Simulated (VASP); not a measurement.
Runs of VASP 6.6.1 on MgS. Symmetry: Fm-3m, No. 225, cubic system. The conventional cell has a = 5.203 Å, b = 5.203 Å, c = 5.203 Å, α = 90.00°, β = 90.00°, γ = 90.00°. Within 3.4 Å of Mg (site symmetry m-3m) lie 6 S at 2.60 Å. Within 3.4 Å of S (site symmetry m-3m) lie 6 Mg at 2.60 Å. 

```tsv
task	level	potentials or basis	k mesh	cutoff (eV)	GW scheme	GW iterations	cutoff of the response function	frequency points	empty bands	gap on the mesh (eV)	pressure (GPa)
single point	LDA	VASP PAW LDA potentials, release 64 (Mg, S)	4 × 4 × 4	600	-	-	-	-	-	2.53	-3.4
single point	r2SCAN	VASP PAW PBE potentials, release 64 (Mg, S)	6 × 6 × 6	660	-	-	-	-	-	3.43	-0.4
single point	PBEsol	VASP PAW PBE potentials, release 64 (Mg, S)	6 × 6 × 6	600	-	-	-	-	-	(c)	-1.1
single point	PBE	VASP PAW PBE potentials, release 64 (Mg, S)	4 × 4 × 4	600	-	-	-	-	-	(a)	1.3
single point	PBE	VASP PAW PBE potentials, release 64 (Mg, S)	8 × 8 × 8	600	-	-	-	-	-	(b)	0.9
single point	PBE	VASP PAW PBE potentials, release 64 (Mg, S)	6 × 6 × 6	600	-	-	-	-	-	2.77	0.9
```

Alike in all rows: no spin polarisation; cell a = 3.679 Å, angles 60.0°, 2 atoms; smearing gaussian 0.01 eV.

Fill in the values left out.

(a) 2.75; (b) 2.78; (c) 2.70.

Caveats: some runs use coarse meshes; the PAW data sets were made with another functional, which shifts forces and pressure a little (some runs).

A k mesh can miss the band edges.

Wall times with 2 atoms in the input: LDA single point, 9.4 s; PBEsol single point, 16 s; PBE single point (3 runs), 12 to 26 s each; r2SCAN single point, 85 s. They ran on one MPI rank of Intel Xeon 8259CL. Launch command: `mpirun -np 1 vasp_std > vasp.out`. The times give a sense of scale, and aren't a controlled comparison. The hosts were shared with other jobs, which can slow a run.
